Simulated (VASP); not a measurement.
# Si2Mo3 (an interface model) in VASP: a series of runs

The runs below take Si2Mo3 (an interface model) through single point, with LDA.

Everything below comes from runs of VASP 6.6.1. Logs are shortened: lines on timing, memory, paths and dates and some standing lists are left out, and cuts for length are marked.

## (1) The cell of the first run

The cell holds layers of an interface, 10 atoms: a = 3.175 Å, b = 3.175 Å, c = 24.714 Å, α = 90.00°, β = 90.00°, γ = 90.00°.

## (2) Single point, LDA

The input, INCAR:

```
SYSTEM = Si2Mo3
PREC = Accurate
ENCUT = 400
EDIFF = 1E-6
ISMEAR = 1
SIGMA = 0.1
LREAL = .False.
LASPH = .True.
NELM = 120
ALGO = Normal
ISIF = 2
LWAVE = .False.
LCHARG = .True.
LDIPOL = .True.
IDIPOL = 3
DIPOL = 0.5 0.5 0.482
GGA = CA
LELF = .True.
LVHAR = .True.
LVACPOTAV = .True.
NBANDS = 61
GGA_COMPAT = .False.
NELMDL = -8
```

The input, KPOINTS:

```
regular mesh
0
Gamma
  7 7 1
  0 0 0
```

The input, POSCAR:

```
Si2Mo3
1.0
    3.1752113407      0.0000000000      0.0000000000
    0.0000000000      3.1752113407      0.0000000000
    0.0000000000      0.0000000000     24.7142979578
Si Mo
4 6
Direct
    0.0000000000      0.0000000000      0.2427744462
    0.0000000000      1.0000000000      0.3429245746
    0.5000000000      0.5000000000      0.3955093931
    0.5000000000      0.5000000000      0.5036960037
    0.5000000000      0.5000000000      0.2897029284
    0.0000000000      0.0000000000      0.4463292476
    0.0000000000      0.0000000000      0.5605981133
    0.5000000000      0.5000000000      0.6178101056
    0.0000000000      0.0000000000      0.6836663957
    0.5000000000      0.5000000000      0.7353249882
```

Potentials or basis: VASP PAW LDA potentials, release 64 (Si, Mo_sv).

The run is started by

```bash
> cat potpaw_LDA.64/Si/POTCAR potpaw_LDA.64/Mo_sv/POTCAR > POTCAR
> mpirun -np 1 vasp_std > vasp.out
```

OUTCAR:

```text
SYSTEM = Si2Mo3
   PREC = Accurate
   ENCUT = 400
   EDIFF = 1E-6
   ISMEAR = 1
   LREAL = .False.
   LASPH = .True.
   NELM = 120
   ISIF = 2
   GGA = CA
   NELMDL = -8

 ion  position               nearest neighbor table
   1  0.000  0.000  0.243-   2 2.48   5 2.53   5 2.53   5 2.53   5 2.53
   2  0.000  0.000  0.343-   1 2.48   6 2.56   3 2.59   3 2.59   3 2.59   3 2.59   5 2.60   5 2.60
                             5 2.60   5 2.60
   3  0.500  0.500  0.396-   6 2.57   6 2.57   6 2.57   6 2.57   2 2.59   2 2.59   2 2.59   2 2.59
                             5 2.61   4 2.67
   4  0.500  0.500  0.504-   7 2.65   7 2.65   7 2.65   7 2.65   6 2.66   6 2.66   6 2.66   6 2.66
                             3 2.67   8 2.82
   5  0.500  0.500  0.290-   1 2.53   1 2.53   1 2.53   1 2.53   2 2.60   2 2.60   2 2.60   2 2.60
                             3 2.61
   6  0.000  0.000  0.446-   2 2.56   3 2.57   3 2.57   3 2.57   3 2.57   4 2.66   4 2.66   4 2.66
                             4 2.66   7 2.82
   7  0.000  0.000  0.561-   4 2.65   4 2.65   4 2.65   4 2.65   8 2.65   8 2.65   8 2.65   8 2.65
                             6 2.82   9 3.04
   8  0.500  0.500  0.618-   7 2.65   7 2.65   7 2.65   7 2.65   9 2.77   9 2.77   9 2.77   9 2.77
                             4 2.82  10 2.90
   9  0.000  0.000  0.684-  10 2.58  10 2.58  10 2.58  10 2.58   8 2.77   8 2.77   8 2.77   8 2.77
                             7 3.04
  10  0.500  0.500  0.735-   9 2.58   9 2.58   9 2.58   9 2.58   8 2.90

  LATTYP: Found a simple tetragonal cell.
 ALAT       =     3.1752113407
 C/A-ratio  =     7.7835127511

  Lattice vectors:

 A1 = (   3.1752113407,   0.0000000000,   0.0000000000)
 A2 = (   0.0000000000,   3.1752113407,   0.0000000000)
 A3 = (   0.0000000000,   0.0000000000,  24.7142979578)

Analysis of symmetry for initial positions (statically):
=====================================================================
 Subroutine PRICEL returns:
 Original cell was already a primitive cell.

 Routine SETGRP: Setting up the symmetry group for a
 simple tetragonal supercell.

 Subroutine GETGRP returns: Found  8 space group operations
 (whereof  8 operations were pure point group operations)
 out of a pool of 16 trial point group operations.

The static configuration has the point symmetry C_4v.

Analysis of symmetry for dynamics (positions and initial velocities):
=====================================================================
 Subroutine PRICEL returns:
 Original cell was already a primitive cell.

 Routine SETGRP: Setting up the symmetry group for a
 simple tetragonal supercell.

 Subroutine GETGRP returns: Found  8 space group operations
 (whereof  8 operations were pure point group operations)
 out of a pool of 16 trial point group operations.

The dynamic configuration has the point symmetry C_4v.

 Subroutine INISYM returns: Found  8 space group operations
 (whereof  8 operations are pure point group operations),
 and found     1 'primitive' translations

----------------------------------------------------------------------------------------

                                     Primitive cell

  volume of cell :     249.1687

  direct lattice vectors                    reciprocal lattice vectors
     3.175211341  0.000000000  0.000000000     0.314939666  0.000000000  0.000000000
     0.000000000  3.175211341  0.000000000     0.000000000  0.314939666  0.000000000
     0.000000000  0.000000000 24.714297958     0.000000000  0.000000000  0.040462408

  length of vectors
     3.175211341  3.175211341 24.714297958     0.314939666  0.314939666  0.040462408

  position of ions in fractional coordinates (direct lattice)
     0.000000000  0.000000000  0.242774446
     0.000000000  0.000000000  0.342924575
     0.500000000  0.500000000  0.395509393
     0.500000000  0.500000000  0.503696004
     0.500000000  0.500000000  0.289702928
     0.000000000  0.000000000  0.446329248
     0.000000000  0.000000000  0.560598113
     0.500000000  0.500000000  0.617810106
     0.000000000  0.000000000  0.683666396
     0.500000000  0.500000000  0.735324988

  ion indices of the primitive-cell ions
   primitive index   ion index
                 1           1
                 2           2
                 3           3
                 4           4
                 5           5
                 6           6
                 7           7
                 8           8
                 9           9
                10          10

----------------------------------------------------------------------------------------

 KPOINTS: regular mesh

Automatic generation of k-mesh.
 Grid dimensions read from file:
 generate k-points for:    7    7    1

 Generating k-lattice:

  Cartesian coordinates                     Fractional coordinates (reciprocal lattice)
     0.044991381  0.000000000  0.000000000     0.142857143  0.000000000  0.000000000
     0.000000000  0.044991381  0.000000000     0.000000000  0.142857143  0.000000000
     0.000000000  0.000000000  0.040462408     0.000000000  0.000000000  1.000000000

  Length of vectors
     0.044991381  0.044991381  0.040462408

  Shift w.r.t. Gamma in fractional coordinates (k-lattice)
     0.000000000  0.000000000  0.000000000

 Subroutine IBZKPT returns following result:
 ===========================================

 Found     10 irreducible k-points:

 Following reciprocal coordinates:
            Coordinates               Weight
  0.000000  0.000000  0.000000      1.000000
  0.142857  0.000000  0.000000      4.000000
  0.285714  0.000000  0.000000      4.000000
  0.428571  0.000000  0.000000      4.000000
  0.142857  0.142857  0.000000      4.000000
  0.285714  0.142857  0.000000      8.000000
  0.428571  0.142857  0.000000      8.000000
  0.285714  0.285714  0.000000      4.000000
  0.428571  0.285714  0.000000      8.000000
  0.428571  0.428571  0.000000      4.000000
   k-points           NKPTS =     10   k-points in BZ     NKDIM =     10   number of bands    NBANDS=     61
   number of dos      NEDOS =    301   number of ions     NIONS =     10
   total plane-waves  NPLWV =  93312
   dimension x,y,z NGX =    24 NGY =   24 NGZ =  162
   dimension x,y,z NGXF=    48 NGYF=   48 NGZF=  324
   ions per type =               4   6
   NGX,Y,Z   is equivalent  to a cutoff of  12.57, 12.57, 10.90 a.u.
   NGXF,Y,Z  is equivalent  to a cutoff of  25.13, 25.13, 21.79 a.u.
 SYSTEM =  Si2Mo3
   PREC   = accura    normal or accurate (medium, high low for compatibility)
   ISTART =      0    job   : 0-new  1-cont  2-samecut
   ICHARG =      2    charge: 1-file 2-atom 10-const
   ISPIN  =      1    spin polarized calculation?
   LNONCOLLINEAR =      F non collinear calculations
   LSORBIT =      F    spin-orbit coupling
   LASPH  =      T    aspherical Exc in radial PAW
   ENCUT  =  400.0 eV  29.40 Ry    5.42 a.u.   5.18  5.18 40.30*2*pi/ulx,y,z
   NELM   =    120;   NELMIN=  2; NELMDL= -8     # of ELM steps
   EDIFF  = 0.1E-05   stopping-criterion for ELM
   LREAL  =      F    real-space projection
   EDIFFG = 0.1E-04   stopping-criterion for IOM
   NSW    =      0    number of steps for IOM
   IBRION =     -1    ionic relax: 0-MD 1-quasi-New 2-CG
   NFREE  =      0    steps in history (QN), initial steepest desc. (CG)
   ISIF   =      2    stress and relaxation
   ISYM   =      2    0-nonsym 1-usesym 2-fastsym
   POTIM  = 0.5000    time-step for ionic-motion
   TEBEG  =    0.0;   TEEND  =   0.0 temperature during run
   PSTRESS=    0.0 pullay stress
   NELECT =     100.0000    total number of electrons
   NUPDOWN=      -1.0000    fix difference up-down
   EMIN   =  10.00;   EMAX   =-10.00  energy-range for DOS
   EFERMI =   0.00;   METHOD = LEGACY
   ISMEAR =     1;   SIGMA  =   0.10  broadening in eV -4-tet -1-fermi 0-gaus
   EFERMI_NEDOS =   21; number of points for ismear=-14 and -15
   IALGO  =     38    algorithm
   IMIX   =      4    mixing-type and parameters
     AMIX     =   0.40;   BMIX     =  1.00
     AMIX_MAG =   1.60;   BMIX_MAG =  1.00
  volume/ion in A,a.u.               =      24.92       168.15
  Fermi-wavevector in a.u.,A,eV,Ry     =   1.207564  2.281966 19.840177  1.458212
  Thomas-Fermi vector in A             =   2.343198
   LORBIT       =      0    0 simple, 1 ext, 2 COOP (PROOUT), +10 PAW based schemes
   GGA     = CA    functional components
   LHFCALC =     F    Hartree Fock is set to
   AEXX    =    0.0000 exact exchange contribution
   IVDW    =     0    specifies the selected vdW correction
   LEPSILON=     F    determine dielectric tensor
   LRPA    =     F    only Hartree local field effects (RPA)
 non-spin polarized calculation
 Methfessel and Paxton  Order N= 1 SIGMA  =   0.10
  energy-cutoff  :      400.00
  volume of cell :      249.17
 maximum number of plane-waves:      4561
 NGX is ok and might be reduce to    24
   NGX = 11   NGY = 11   NGZ = 81

 dipolmoment           0.000000      0.000000      0.018090 electrons x Angstroem

 number of electron     100.0000014 magnetization

 dipolmoment           0.000000      0.000000     -0.023218 electrons x Angstroem

 Free energy of the ion-electron system (eV)
  ---------------------------------------------------
  ext. energy  EPLUGINS =         0.00000000
  ---------------------------------------------------
  free energy    TOTEN  =       -95.74472302 eV

  energy without entropy =      -95.73786875  energy(sigma->0) =      -95.74243826

 E-fermi :   5.1023     XC(G=0):  -8.2413

 val. band max:        5.0874778953   @ k =   0.2857   0.1429   0.0000
 cond. band min:       5.1184145792   @ k =   0.4286   0.1429   0.0000
 fundamental gap:      0.0309366839
 Fermi energy:         5.1023030134

 k-point     1 :       0.0000    0.0000    0.0000
  band No.  band energies     occupation
      1     -55.5481      2.00000
      2     -55.3661      2.00000
      3     -55.0387      2.00000
      4     -54.9996      2.00000
      5     -54.9109      2.00000
      6     -54.8766      2.00000
[... 629 lines left out ...]
     60       7.6272      0.00000
     61       7.8218      0.00000

------------------------ aborting loop because EDIFF is reached ----------------------------------------

  FORCE on cell =-STRESS in cart. coord.  units (eV):
  Direction    XX          YY          ZZ          XY          YZ          ZX
  --------------------------------------------------------------------------------------
  -------------------------------------------------------------------------------------
  Total       -4.7986783     -4.7986783      0.2654191      0.0000000      0.0000000      0.0000000
  in kB      -30.8559320    -30.8559320      1.7066689      0.0000000      0.0000000      0.0000000
  external PRESSURE =     -20.0017317 kB  Pullay stress =       0.0000000 kB

 VOLUME and BASIS-vectors are now :
 -----------------------------------------------------------------------------
  energy-cutoff  :      400.00
  volume of cell :      249.17
      direct lattice vectors                 reciprocal lattice vectors
     3.175211341  0.000000000  0.000000000     0.314939666  0.000000000  0.000000000
     0.000000000  3.175211341  0.000000000     0.000000000  0.314939666  0.000000000
     0.000000000  0.000000000 24.714297958     0.000000000  0.000000000  0.040462408

 POSITION                                       TOTAL-FORCE (eV/Angst)
 -----------------------------------------------------------------------------------
      0.00000      0.00000      6.00000         0.000000     -0.000000     -0.029859
      0.00000      0.00000      8.47514         0.000000     -0.000000      0.013632
      1.58761      1.58761      9.77474         0.000000      0.000000     -0.021634
      1.58761      1.58761     12.44849         0.000000     -0.000000     -0.001400
      1.58761      1.58761      7.15980         0.000000     -0.000000     -0.008350
      0.00000      0.00000     11.03071        -0.000000     -0.000000     -0.013253
      0.00000      0.00000     13.85479         0.000000      0.000000     -0.028389
      1.58761      1.58761     15.26874         0.000000     -0.000000      0.016897
      0.00000      0.00000     16.89634         0.000000      0.000000     -0.029117
      1.58761      1.58761     18.17304         0.000000     -0.000000      0.101474
 -----------------------------------------------------------------------------------
    total drift:                                0.000000     -0.000000     -0.002241

  FREE ENERGIE OF THE ION-ELECTRON SYSTEM (eV)
  ---------------------------------------------------
  free  energy   TOTEN  =       -95.7447230221 eV

  energy  without entropy=      -95.7378687496  energy(sigma->0) =      -95.74243826

 vacuum level on the upper side and lower side of the slab         9.253         9.671
```

It took 13 min on 1 thread of Intel Xeon 8259CL, shared host; peak memory 0.27 GiB.

Results:

```
Free energy            : -95.7447 eV
Largest force          : 0.101 eV/Å
Band gap on the k mesh : zero (bands 50 and 51 overlap by 0.80 eV)
```

Forces in eV/Å, atoms in the order of the input:
```
Si   0.000  0.000 -0.030
Si   0.000  0.000  0.014
Si   0.000  0.000 -0.022
Si   0.000  0.000 -0.001
Mo   0.000  0.000 -0.008
Mo   0.000  0.000 -0.013
Mo   0.000  0.000 -0.028
Mo   0.000  0.000  0.017
Mo   0.000  0.000 -0.029
Mo   0.000  0.000  0.101
```

Levels at points of the mesh, in eV from the Fermi level:
```
           k point  band 46  band 47  band 48  band 49  band 50  band 51  band 52  band 53  band 54  band 55
(0.00, 0.00, 0.00)    -0.75    -0.36    -0.27    -0.27     0.03     0.27     0.27     0.56     0.91     1.38
```

## (3) Single point, LDA

The input, INCAR:

```
ALGO = Normal
DIPOL = 0.5 0.5 0.482
EDIFF = 1E-6
ENCUT = 400
GGA = CA
GGA_COMPAT = False
IDIPOL = 3
ISIF = 2
ISMEAR = 1
LASPH = True
LCHARG = True
LDIPOL = True
LELF = True
LREAL = False
LVACPOTAV = True
LVHAR = True
LWAVE = False
NBANDS = 61
NELM = 120
NELMDL = -8
PREC = Accurate
SIGMA = 0.1
```

The input, KPOINTS:

```
k-points
0
Gamma
  10 10 1
```

The input, POSCAR:

```
Si2Mo3
1.0
    3.1752113407      0.0000000000      0.0000000000
    0.0000000000      3.1752113407      0.0000000000
    0.0000000000      0.0000000000     24.7142979578
Si Mo
4 6
Direct
    0.0000000000      0.0000000000      0.2427744462
    0.0000000000      1.0000000000      0.3429280440
    0.5000000000      0.5000000000      0.3953140480
    0.5000000000      0.5000000000      0.5036055272
    0.5000000000      0.5000000000      0.2896087900
    0.0000000000      0.0000000000      0.4463930341
    0.0000000000      0.0000000000      0.5607326319
    0.5000000000      0.5000000000      0.6176917724
    0.0000000000      0.0000000000      0.6836320970
    0.5000000000      0.5000000000      0.7355849660
```

Potentials or basis: VASP PAW LDA potentials, release 64 (Si, Mo_sv).

The run is started by

```bash
> cat potpaw_LDA.64/Si/POTCAR potpaw_LDA.64/Mo_sv/POTCAR > POTCAR
> mpirun -np 1 vasp_std > vasp.out
```

Wall time 22 min (1 thread of Intel Xeon 8259CL, shared host); peak memory 0.33 GiB.

The run converged. Its results:

* Free energy: -95.7183 eV
* Largest force: 0.087 eV/Å
* Band gap on the k mesh: zero (bands 50 and 51 overlap by 1.41 eV)

Forces in eV/Å, atoms in the order of the input:
```
Si   0.000  0.000 -0.033
Si   0.000  0.000  0.007
Si   0.000  0.000 -0.024
Si   0.000  0.000 -0.008
Mo   0.000  0.000  0.004
Mo   0.000  0.000  0.002
Mo   0.000  0.000 -0.028
Mo   0.000  0.000  0.012
Mo   0.000  0.000 -0.019
Mo   0.000  0.000  0.087
```

Levels at points of the mesh, in eV from the Fermi level:
```tsv
k point	band 47	band 48	band 49	band 50	band 51	band 52	band 53	band 54
(0.00, 0.00, 0.00)	-0.41	-0.32	-0.32	-0.01	0.23	0.23	0.53	0.87
(0.50, 0.00, 0.00)	-1.25	-0.20	-0.15	0.04	0.06	0.46	1.12	1.76
(0.50, 0.50, 0.00)	-0.79	-0.13	-0.05	1.18	1.44	1.44	1.77	1.91
```

The gap in the log of VASP goes by the Fermi energy; the results here count the filled bands.